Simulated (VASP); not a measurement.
Th, 1 atom in the cell. The structure is cubic, space group Im-3m (No. 229). Conventional cell: a = 4.075 Å, b = 4.075 Å, c = 4.075 Å, α = 90.00°, β = 90.00°, γ = 90.00°. Within 4.6 Å of Th (site symmetry m-3m) lie 14 Th at 3.53 to 4.08 Å. This isn't the form of Th at room conditions, which is fcc.

| Quantity | Value |
| --- | --- |
| Program | VASP 6.6.1 |
| Task | electric field gradients |
| Functional | PBE |
| Potentials or basis | VASP PAW PBE potentials, release 64 (Th) |
| Cutoff | 400 eV |
| k mesh | 14 × 14 × 14 |
| Occupations | fermi-dirac, width 0.03 eV |
| Spin | no spin polarisation |
| Dipole correction | no |
| Further INCAR settings | ALGO = Normal; EDIFF = 1e-08; NBANDS = 12 |

Potentials or basis: VASP PAW PBE potentials, release 64 (Th).

Run with:

```console
$ cat potpaw_PBE.64/Th/POTCAR > POTCAR
$ mpirun -np 1 vasp_std > vasp.out
```

Hardware: 1 thread of Intel(R) Xeon(R) Platinum 8488C (Sapphire Rapids), on a shared host.

Question: How long does it take, and how much memory?

Answer: Run time: 15 s on 1 thread of Intel(R) Xeon(R) Platinum 8488C (Sapphire Rapids) (shared host), peak memory 0.17 GiB. Counts: scf iterations 14, k points 104.
